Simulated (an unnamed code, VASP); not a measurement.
# NiO2: VASP beside the unnamed code

```xyz
3
Lattice="2.7304 0.0000 0.0000 -1.3652 2.3646 0.0000 0.0000 0.0000 5.1695" Properties=species:S:1:pos:R:3 pbc="T T T"
Ni    0.0000    0.0000    2.5848
O     1.3652    0.7882    3.4249
O     0.0000    1.5764    1.7446
```

Alike in both runs: task single point; functional PBEsol; k mesh 12 × 12 × 6; occupations gaussian, width 0.05 eV; no spin polarisation.

```csv
,VASP,unnamed code
version,VASP 6.6.1,unnamed code
potentials or method,"VASP PAW PBE potentials, release 64 (Ni_sv_GW, O)","scalar-relativistic, plane waves, PAW"
plane-wave cutoff (eV),700,520
valence electrons in the cell,30,30
```

|  | VASP | unnamed code | unnamed code less VASP |
| --- | --- | --- | --- |
| gap on the k mesh at the Fermi level (eV) | 1.21 | 1.22 | +0.011 |
| least direct gap on the mesh (eV) | 1.65 | 1.65 | +0.007 |
| pressure (GPa) | 24.7 | 24.7 | -0.01 |
| traceless stress, the component that is largest in VASP (GPa) | -3.87 | -3.14 | +0.724 |
| rms of the force components (eV/Å) | 1.287 | 1.261 | -0.0259 |

VASP's potentials were made for PBE, not for PBEsol. Atom by atom the forces differ by 0.026 eV/Å (rms over components). With one functional, cell and mesh, what is left measures potentials, basis and numerics.

Run times:

- unnamed code: 4.8 s of wall time on 1 thread of an Intel Xeon Platinum 8375C (Ice Lake), started by `dft run input.yaml --threads 1 --pin off --max-ram 2048MiB --backend cpu --events-out ev --progress --plain --runs-dir out`.

Each run was timed once on a shared host, so it is rough. A run may also have computed things that aren't shown. The unnamed code was a development build.
